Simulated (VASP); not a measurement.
**Cu3N: single point with PBE**

Crystal: Cu3N.

```
Cu N
1.0
     3.73401    0.00000    0.00000
     0.00000    3.73401    0.00000
     0.00000    0.00000    3.73401
Cu N
3 1
Direct
  0.00000 0.00000 0.50000
  0.00000 0.50000 0.00000
  0.50000 0.00000 0.00000
  0.00000 0.00000 0.00000
```

- Program: VASP 6.6.1
- Task: single point
- Functional: PBE
- Potentials or basis: VASP PAW PBE potentials, release 64 (Cu, N)
- Cutoff: 600 eV
- k mesh: 5 × 5 × 5
- Occupations: fermi-dirac, width 0.05 eV
- Spin: no spin polarisation
- Dipole correction: no
- Further INCAR settings: ALGO = Normal; EDIFF = 1e-06; NBANDS = 27

- Pressure: 10.8 GPa
- Band gap on the k mesh: 1.42 eV (least direct gap 1.75 eV)

Levels at points of the mesh, in eV from the valence-band top:
| k point | band 15 | band 16 | band 17 | band 18 | band 19 | band 20 | band 21 | band 22 | band 23 | band 24 |
| --- | --- | --- | --- | --- | --- | --- | --- | --- | --- | --- |
| (0.00, 0.00, 0.00) | -2.15 | -1.58 | -1.58 | -1.58 | -1.52 | 1.60 | 5.97 | 5.97 | 7.13 | 7.13 |

Run time: 34 s on 1 thread of Intel Xeon 8259CL, on a shared host, peak memory 0.17 GiB.

Caveat: the cell stands under pressure; an odd mesh through Γ misses points on the zone boundary, where band edges can lie.
